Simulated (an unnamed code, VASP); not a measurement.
NaCl in VASP and in the unnamed code

```
CELL_PARAMETERS angstrom
0.00000 2.71862 2.83933
2.71862 0.00000 2.83933
2.71862 2.71862 0.00000
ATOMIC_POSITIONS crystal
Na 0.00000 0.00000 0.00000
Cl 0.50000 0.50000 0.50000
```

Change from the starting cell: epitaxial_xy strain -3.0%.

Alike in both runs: task single point; functional r2SCAN; k mesh 8 × 8 × 8; no spin polarisation.

|  | VASP | unnamed code |
| --- | --- | --- |
| version | VASP 6.6.1 | unnamed code |
| potentials or method | VASP PAW PBE potentials, release 64 (Na_pv, Cl) | plane waves, PAW |
| plane-wave cutoff (eV) | 520 | 500 |
| occupations | gaussian, width 0.01 eV | fixed |
| valence electrons in the cell | 14 | 16 |

|  | VASP | unnamed code | unnamed code less VASP |
| --- | --- | --- | --- |
| gap on the k mesh at the Fermi level (eV) | 6.19 | 6.17 | -0.023 |
| pressure (GPa) | 1.4 | 1.7 | +0.28 |
| traceless stress, the component that is largest in VASP (GPa) | -1.64 | -1.67 | -0.037 |

VASP's potentials were made for PBE, not for r2SCAN. VASP's potentials hold 14 valence electrons a cell and the unnamed code's 16, so a difference there can come from the potentials and not from the codes.

How long it took:

- unnamed code: 2.2 s of wall time on 2 threads of an AMD EPYC 7R13 (Zen 3), started by `dft run input.yaml --threads 2 --pin off --max-ram 29491MiB --backend cpu --events-out ev --progress --plain --runs-dir out`.

Each time is that of a single run on a shared host, so it is rough. A run may also have computed things that aren't shown. The unnamed code was a development build. These times show the scale of the cost.
